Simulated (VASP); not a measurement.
# GeCl2 (P6_3/mmc) in VASP: further runs

Runs on GeCl2. Level: PBE+D3(BJ). Tasks: single point, relaxation of cell and atoms.

Everything below comes from runs of VASP 6.6.1. Logs are shortened: lines on timing, memory, paths and dates and some standing lists are left out, and cuts for length are marked.

## 1. The cell of the first run

It takes space group P6_3/mmc (No. 194, hexagonal). The conventional cell has a = 3.540 Å, b = 3.540 Å, c = 11.760 Å, α = 90.00°, β = 90.00°, γ = 120.00°. Ge (site symmetry -3m) has 6 Cl at 2.51 Å within 3.3 Å. Cl (site symmetry 3m) has 3 Ge at 2.51 Å and 1 Cl at 2.97 Å within 3.3 Å.

## 2. Single point, PBE+D3(BJ)

Contents of INCAR:

```
SYSTEM = GeCl2
PREC = Accurate
ENCUT = 520
EDIFF = 1E-6
ISMEAR = 0
SIGMA = 0.1
LREAL = .False.
LASPH = .True.
NELM = 100
ALGO = Normal
ISIF = 2
LWAVE = .False.
LCHARG = .True.
GGA = PE
IVDW = 12
LELF = .True.
LVHAR = .True.
NBANDS = 37
```

Contents of KPOINTS:

```
regular mesh
0
Gamma
  6 6 2
  0 0 0
```

Contents of POSCAR:

```
GeCl2
1.0
    3.5399982200      0.0000000000      0.0000000000
   -1.7699991100      3.0657283900      0.0000000000
    0.0000000000      0.0000000000     11.7599999700
Ge Cl
2 4
Direct
    0.0000000000      0.0000000000      0.0000000000
    0.0000000000      0.0000000000      0.5000000000
    0.6666666700      0.3333333300      0.1237244900
    0.3333333300      0.6666666700      0.8762755100
    0.6666666700      0.3333333300      0.3762755100
    0.3333333300      0.6666666700      0.6237244900
```

Potentials or basis: VASP PAW PBE potentials, release 64 (Ge_d, Cl).

On the command line:

```bash
cat potpaw_PBE.64/Ge_d/POTCAR potpaw_PBE.64/Cl/POTCAR > POTCAR
mpirun -np 1 vasp_std > vasp.out
```

OUTCAR:

```text
SYSTEM = GeCl2
   PREC = Accurate
   ENCUT = 520
   EDIFF = 1E-6
   ISMEAR = 0
   LREAL = .False.
   LASPH = .True.
   NELM = 100
   ISIF = 2
   GGA = PE
   IVDW = 12
 IVDW          = 12

 ion  position               nearest neighbor table
   1  0.000  0.000  0.000-   3 2.51   4 2.51   3 2.51   4 2.51   3 2.51   4 2.51
   2  0.000  0.000  0.500-   5 2.51   6 2.51   5 2.51   6 2.51   5 2.51   6 2.51
   3  0.667  0.333  0.124-   1 2.51   1 2.51   1 2.51
   4  0.333  0.667  0.876-   1 2.51   1 2.51   1 2.51
   5  0.667  0.333  0.376-   2 2.51   2 2.51   2 2.51
   6  0.333  0.667  0.624-   2 2.51   2 2.51   2 2.51

  LATTYP: Found a hexagonal cell.
 ALAT       =     3.5399982200
 C/A-ratio  =     3.3220355602

  Lattice vectors:

 A1 = (   3.5399982200,   0.0000000000,   0.0000000000)
 A2 = (  -1.7699991100,   3.0657283900,   0.0000000000)
 A3 = (   0.0000000000,   0.0000000000,  11.7599999700)

Analysis of symmetry for initial positions (statically):
=====================================================================
 Subroutine PRICEL returns:
 Original cell was already a primitive cell.

 Routine SETGRP: Setting up the symmetry group for a
 hexagonal supercell.

 Subroutine GETGRP returns: Found 24 space group operations
 (whereof 12 operations were pure point group operations)
 out of a pool of 24 trial point group operations.

The static configuration has the point symmetry D_3d.
 The point group associated with its full space group is D_6h.

Analysis of symmetry for dynamics (positions and initial velocities):
=====================================================================
 Subroutine PRICEL returns:
 Original cell was already a primitive cell.

 Routine SETGRP: Setting up the symmetry group for a
 hexagonal supercell.

 Subroutine GETGRP returns: Found 24 space group operations
 (whereof 12 operations were pure point group operations)
 out of a pool of 24 trial point group operations.

The dynamic configuration has the point symmetry D_3d.
 The point group associated with its full space group is D_6h.

 Subroutine INISYM returns: Found 24 space group operations
 (whereof 12 operations are pure point group operations),
 and found     1 'primitive' translations

----------------------------------------------------------------------------------------

                                     Primitive cell

  volume of cell :     127.6274

  direct lattice vectors                    reciprocal lattice vectors
     3.539998220  0.000000000  0.000000000     0.282486018  0.163093378  0.000000000
    -1.769999110  3.065728390  0.000000000     0.000000000  0.326186757  0.000000000
     0.000000000  0.000000000 11.759999970     0.000000000  0.000000000  0.085034014

  length of vectors
     3.539998220  3.539998222 11.759999970     0.326186757  0.326186757  0.085034014

  position of ions in fractional coordinates (direct lattice)
     0.000000000  0.000000000  0.000000000
     0.000000000  0.000000000  0.500000000
     0.666666670  0.333333330  0.123724490
     0.333333330  0.666666670  0.876275510
     0.666666670  0.333333330  0.376275510
     0.333333330  0.666666670  0.623724490

  ion indices of the primitive-cell ions
   primitive index   ion index
                 1           1
                 2           2
                 3           3
                 4           4
                 5           5
                 6           6

----------------------------------------------------------------------------------------

 KPOINTS: regular mesh

Automatic generation of k-mesh.
 Grid dimensions read from file:
 generate k-points for:    6    6    2

 Generating k-lattice:

  Cartesian coordinates                     Fractional coordinates (reciprocal lattice)
     0.047081003  0.027182230  0.000000000     0.166666667  0.000000000  0.000000000
     0.000000000  0.054364459  0.000000000     0.000000000  0.166666667  0.000000000
     0.000000000  0.000000000  0.042517007     0.000000000  0.000000000  0.500000000

  Length of vectors
     0.054364459  0.054364459  0.042517007

  Shift w.r.t. Gamma in fractional coordinates (k-lattice)
     0.000000000  0.000000000  0.000000000

 Subroutine IBZKPT returns following result:
 ===========================================

 Found     14 irreducible k-points:

 Following reciprocal coordinates:
            Coordinates               Weight
  0.000000  0.000000  0.000000      1.000000
  0.166667 -0.000000  0.000000      6.000000
  0.333333 -0.000000  0.000000      6.000000
  0.500000 -0.000000  0.000000      3.000000
  0.166667  0.166667  0.000000      6.000000
  0.333333  0.166667  0.000000     12.000000
  0.333333  0.333333  0.000000      2.000000
  0.000000  0.000000  0.500000      1.000000
  0.166667 -0.000000  0.500000      6.000000
  0.333333 -0.000000  0.500000      6.000000
  0.500000 -0.000000  0.500000      3.000000
  0.166667  0.166667  0.500000      6.000000
  0.333333  0.166667  0.500000     12.000000
  0.333333  0.333333  0.500000      2.000000
   k-points           NKPTS =     14   k-points in BZ     NKDIM =     14   number of bands    NBANDS=     37
   number of dos      NEDOS =    301   number of ions     NIONS =      6
   total plane-waves  NPLWV =  70560
   dimension x,y,z NGX =    28 NGY =   28 NGZ =   90
   dimension x,y,z NGXF=    56 NGYF=   56 NGZF=  180
   ions per type =               2   4
   NGX,Y,Z   is equivalent  to a cutoff of  13.15, 13.15, 12.72 a.u.
   NGXF,Y,Z  is equivalent  to a cutoff of  26.30, 26.30, 25.45 a.u.
 SYSTEM =  GeCl2
   PREC   = accura    normal or accurate (medium, high low for compatibility)
   ISTART =      0    job   : 0-new  1-cont  2-samecut
   ICHARG =      2    charge: 1-file 2-atom 10-const
   ISPIN  =      1    spin polarized calculation?
   LNONCOLLINEAR =      F non collinear calculations
   LSORBIT =      F    spin-orbit coupling
   LASPH  =      T    aspherical Exc in radial PAW
   ENCUT  =  520.0 eV  38.22 Ry    6.18 a.u.   6.58  6.58 21.87*2*pi/ulx,y,z
   NELM   =    100;   NELMIN=  2; NELMDL= -5     # of ELM steps
   EDIFF  = 0.1E-05   stopping-criterion for ELM
   LREAL  =      F    real-space projection
   EDIFFG = 0.1E-04   stopping-criterion for IOM
   NSW    =      0    number of steps for IOM
   IBRION =     -1    ionic relax: 0-MD 1-quasi-New 2-CG
   NFREE  =      0    steps in history (QN), initial steepest desc. (CG)
   ISIF   =      2    stress and relaxation
   ISYM   =      2    0-nonsym 1-usesym 2-fastsym
   POTIM  = 0.5000    time-step for ionic-motion
   TEBEG  =    0.0;   TEEND  =   0.0 temperature during run
   PSTRESS=    0.0 pullay stress
   NELECT =      56.0000    total number of electrons
   NUPDOWN=      -1.0000    fix difference up-down
   EMIN   =  10.00;   EMAX   =-10.00  energy-range for DOS
   EFERMI =   0.00;   METHOD = LEGACY
   ISMEAR =     0;   SIGMA  =   0.10  broadening in eV -4-tet -1-fermi 0-gaus
   EFERMI_NEDOS =   21; number of points for ismear=-14 and -15
   IALGO  =     38    algorithm
   IMIX   =      4    mixing-type and parameters
     AMIX     =   0.40;   BMIX     =  1.00
     AMIX_MAG =   1.60;   BMIX_MAG =  1.00
  volume/ion in A,a.u.               =      21.27       143.55
  Fermi-wavevector in a.u.,A,eV,Ry     =   1.244007  2.350832 21.055743  1.547553
  Thomas-Fermi vector in A             =   2.378293
   LORBIT       =      0    0 simple, 1 ext, 2 COOP (PROOUT), +10 PAW based schemes
   GGA     = PE    functional components
   LHFCALC =     F    Hartree Fock is set to
   AEXX    =    0.0000 exact exchange contribution
   IVDW    =    12    specifies the selected vdW correction
   LEPSILON=     F    determine dielectric tensor
   LRPA    =     F    only Hartree local field effects (RPA)
 non-spin polarized calculation
 Gauss-broadening in eV      SIGMA  =   0.10
  energy-cutoff  :      520.00
  volume of cell :      127.63
 maximum number of plane-waves:      3487
 NGX is ok and might be reduce to    28
   NGX = 13   NGY = 13   NGZ = 43

 number of electron      56.0000028 magnetization

 Free energy of the ion-electron system (eV)
  ---------------------------------------------------
  ext. energy  EPLUGINS =         0.00000000
  ---------------------------------------------------
  free energy    TOTEN  =       -19.28406652 eV

  energy without entropy =      -19.28406652  energy(sigma->0) =      -19.28406652

 E-fermi :   4.6582     XC(G=0):  -9.4129

 val. band max:        4.2002015040   @ k =   0.1667  -0.0000   0.0000
 cond. band min:       6.2053632195   @ k =   0.0000   0.0000   0.0000
 fundamental gap:      2.0051617155
 Fermi energy:         4.6581751714

 k-point     1 :       0.0000    0.0000    0.0000
  band No.  band energies     occupation
      1     -20.2881      2.00000
      2     -20.2881      2.00000
      3     -20.2880      2.00000
      4     -20.2880      2.00000
      5     -20.2762      2.00000
      6     -20.2761      2.00000
[... 29 lines left out ...]
     36      12.2468      0.00000
     37      12.7359      0.00000

 k-point     2 :       0.1667   -0.0000    0.0000
  band No.  band energies     occupation
      1     -20.2937      2.00000
      2     -20.2937      2.00000
      3     -20.2845      2.00000
      4     -20.2845      2.00000
      5     -20.2735      2.00000
      6     -20.2735      2.00000
[... 29 lines left out ...]
     36      11.4593      0.00000
     37      11.8088      0.00000

 k-point     3 :       0.3333   -0.0000    0.0000
  band No.  band energies     occupation
      1     -20.3067      2.00000
      2     -20.3065      2.00000
      3     -20.2807      2.00000
      4     -20.2807      2.00000
      5     -20.2764      2.00000
      6     -20.2764      2.00000
[... 29 lines left out ...]
     36      10.5697      0.00000
     37      11.7301      0.00000

 k-point     4 :       0.5000   -0.0000    0.0000
  band No.  band energies     occupation
      1     -20.3134      2.00000
      2     -20.3132      2.00000
      3     -20.2803      2.00000
      4     -20.2803      2.00000
      5     -20.2783      2.00000
      6     -20.2783      2.00000
[... 29 lines left out ...]
     36      10.1607      0.00000
     37      12.7681      0.00000
[... 283 lines left out ...]
      1     -20.3005      2.00000
      2     -20.3005      2.00000
      3     -20.2840      2.00000
      4     -20.2840      2.00000
      5     -20.2727      2.00000
      6     -20.2727      2.00000
[... 29 lines left out ...]
     36      11.0491      0.00000
     37      11.5328      0.00000

 k-point    13 :       0.3333    0.1667    0.5000
  band No.  band energies     occupation
      1     -20.3069      2.00000
      2     -20.3069      2.00000
      3     -20.2854      2.00000
      4     -20.2854      2.00000
      5     -20.2745      2.00000
      6     -20.2745      2.00000
[... 29 lines left out ...]
     36      10.4887      0.00000
     37      12.4784      0.00000

 k-point    14 :       0.3333    0.3333    0.5000
  band No.  band energies     occupation
      1     -20.2971      2.00000
      2     -20.2971      2.00000
      3     -20.2970      2.00000
      4     -20.2970      2.00000
      5     -20.2671      2.00000
      6     -20.2671      2.00000
[... 29 lines left out ...]
     36      11.7134      0.00000
     37      12.3458      0.00000

------------------------ aborting loop because EDIFF is reached ----------------------------------------

 Edisp (eV)   -1.45996

 E8    (eV) :    -0.5499

  FORCE on cell =-STRESS in cart. coord.  units (eV):
  Direction    XX          YY          ZZ          XY          YZ          ZX
  --------------------------------------------------------------------------------------
  -------------------------------------------------------------------------------------
  Total      11.02512    11.02512    11.82194     0.00000    -0.00000    -0.00000
  in kB     138.40445   138.40445   148.40726     0.00000    -0.00000    -0.00000
  external pressure =      141.74 kB  Pullay stress =        0.00 kB

 VOLUME and BASIS-vectors are now :
 -----------------------------------------------------------------------------
  energy-cutoff  :      520.00
  volume of cell :      127.63
      direct lattice vectors                 reciprocal lattice vectors
     3.539998220  0.000000000  0.000000000     0.282486018  0.163093378  0.000000000
    -1.769999110  3.065728390  0.000000000     0.000000000  0.326186757  0.000000000
     0.000000000  0.000000000 11.759999970     0.000000000  0.000000000  0.085034014

 POSITION                                       TOTAL-FORCE (eV/Angst)
 -----------------------------------------------------------------------------------
      0.00000      0.00000      0.00000         0.000000      0.000000     -0.000000
      0.00000      0.00000      5.88000         0.000000      0.000000     -0.000000
      1.77000      1.02191      1.45500         0.000000     -0.000000      0.951005
     -0.00000      2.04382     10.30500        -0.000000      0.000000     -0.951005
      1.77000      1.02191      4.42500         0.000000     -0.000000     -0.951005
     -0.00000      2.04382      7.33500        -0.000000      0.000000      0.951005
 -----------------------------------------------------------------------------------
    total drift:                                0.000000     -0.000000      0.000000

  FREE ENERGIE OF THE ION-ELECTRON SYSTEM (eV)
  ---------------------------------------------------
  free  energy   TOTEN  =       -20.7440265596 eV

  energy  without entropy=      -20.7440265596  energy(sigma->0) =      -20.74402656
```

Run time: 1.7 min. Hardware: 1 thread of Intel Xeon 8259CL, shared host; peak memory 0.27 GiB.

Results:

| Property | Result |
| --- | --- |
| Free energy | -20.7440 eV |
| Pressure | 14.2 GPa |
| Largest force | 0.951 eV/Å |
| Band gap on the k mesh | 2.01 eV (least direct gap 2.17 eV) |
| Dispersion energy per atom | -0.243 eV |

Forces on the atoms (eV/Å):
```
Ge   0.000  0.000  0.000
Ge   0.000  0.000  0.000
Cl   0.000  0.000  0.951
Cl   0.000  0.000 -0.951
Cl   0.000  0.000 -0.951
Cl   0.000  0.000  0.951
```

Caveat: the cell stands under pressure.

## 3. Single point, PBE+D3(BJ)

This run uses another cell than the first one, of 28.60 Å³/atom.

Contents of INCAR:

```
  PREC = Accurate
  ENCUT = 520
  EDIFF = 1E-6
  ISMEAR = 0
  SIGMA = 0.1
  LREAL = False
  LASPH = True
  NELM = 100
  ALGO = Normal
  ISIF = 2
  LWAVE = False
  LCHARG = False
  GGA = PE
  IVDW = 12
  NBANDS = 37
```

Contents of KPOINTS:

```
Automatic mesh
0
Gamma
  6 6 2
```

Contents of POSCAR:

```
GeCl2
1.0
    3.8771511919      0.0000000000      0.0000000000
   -1.9385755960      3.3577114265      0.0000000000
    0.0000000000      0.0000000000     13.1836837287
Ge Cl
2 4
Direct
    0.0000000000      0.0000000000      0.0000000000
    0.0000000000      0.0000000000      0.5000000000
    0.6666666667      0.3333333333      0.1133486285
    0.3333333333      0.6666666667      0.8866513715
    0.6666666667      0.3333333333      0.3866513715
    0.3333333333      0.6666666667      0.6133486285
```

Potentials or basis: VASP PAW PBE potentials, release 64 (Ge_d, Cl).

On the command line:

```bash
cat potpaw_PBE.64/Ge_d/POTCAR potpaw_PBE.64/Cl/POTCAR > POTCAR
mpirun -np 1 vasp_std > vasp.out
```

Run time: 2.7 min. Hardware: 1 thread of Intel Xeon 8259CL, shared host; peak memory 0.31 GiB.

Results (log left out):

```
Free energy                : -22.0119 eV
Pressure                   : 0.0 GPa
Band gap on the k mesh     : 2.58 eV (least direct gap 2.87 eV)
Dispersion energy per atom : -0.180 eV
```

Forces in eV/Å, atoms in the order of the input:
```
Ge   0.000  0.000  0.000
Ge   0.000  0.000  0.000
Cl   0.000  0.000 -0.002
Cl   0.000  0.000  0.002
Cl   0.000  0.000  0.002
Cl   0.000  0.000 -0.002
```

Levels at points of the mesh, in eV from the valence-band top:
| k point | band 24 | band 25 | band 26 | band 27 | band 28 | band 29 | band 30 | band 31 | band 32 | band 33 |
| --- | --- | --- | --- | --- | --- | --- | --- | --- | --- | --- |
| (0.00, 0.00, 0.00) | -1.73 | -1.73 | -1.47 | -0.93 | -0.29 | 2.58 | 2.72 | 4.05 | 4.05 | 4.09 |
| (0.50, 0.00, 0.00) | -1.82 | -1.74 | -1.54 | -0.72 | -0.51 | 3.45 | 3.79 | 4.72 | 4.84 | 4.87 |
| (0.00, 0.00, 0.50) | -1.75 | -1.75 | -1.75 | -0.52 | -0.52 | 2.65 | 2.65 | 4.07 | 4.07 | 4.07 |
| (0.50, 0.00, 0.50) | -1.78 | -1.78 | -1.78 | -0.61 | -0.61 | 3.63 | 3.63 | 4.78 | 4.78 | 5.03 |

## 4. Single point, PBE+D3(BJ)

This run uses another cell than the first one, of 28.60 Å³/atom.

Contents of INCAR:

```
PREC = Accurate
ENCUT = 520
EDIFF = 1E-6
ISMEAR = 0
SIGMA = 0.02
LREAL = False
LASPH = True
NELM = 100
ALGO = Normal
ISIF = 2
LWAVE = False
LCHARG = True
GGA = PE
IVDW = 12
LELF = True
LVHAR = True
NBANDS = 37
```

Contents of KPOINTS:

```
regular mesh
0
Gamma
  9 9 2
```

POSCAR is that of step 3.

On the command line:

```bash
cat potpaw_PBE.64/Ge_d/POTCAR potpaw_PBE.64/Cl/POTCAR > POTCAR
mpirun -np 1 vasp_std > vasp.out
```

It took 4.5 min on 1 thread of Intel Xeon 8259CL, shared host; peak memory 0.34 GiB.

Results (log left out):

* Free energy: -22.0125 eV
* Pressure: 0.0 GPa
* Band gap on the k mesh: 2.58 eV (least direct gap 2.87 eV)
* Dispersion energy per atom: -0.180 eV

Forces in eV/Å, atoms in the order of the input:
```
Ge   0.000  0.000  0.000
Ge   0.000  0.000  0.000
Cl   0.000  0.000 -0.002
Cl   0.000  0.000  0.002
Cl   0.000  0.000  0.002
Cl   0.000  0.000 -0.002
```

Levels at points of the mesh, in eV from the valence-band top:
| k point | band 24 | band 25 | band 26 | band 27 | band 28 | band 29 | band 30 | band 31 | band 32 | band 33 |
| --- | --- | --- | --- | --- | --- | --- | --- | --- | --- | --- |
| (0.00, 0.00, 0.00) | -1.73 | -1.73 | -1.47 | -0.93 | -0.29 | 2.58 | 2.72 | 4.05 | 4.05 | 4.09 |
| (0.00, 0.00, 0.50) | -1.75 | -1.75 | -1.75 | -0.52 | -0.52 | 2.65 | 2.65 | 4.07 | 4.07 | 4.07 |

Caveat: an odd mesh through Γ misses points on the zone boundary, where band edges can lie.

(Part 1 of 2 ends here.)
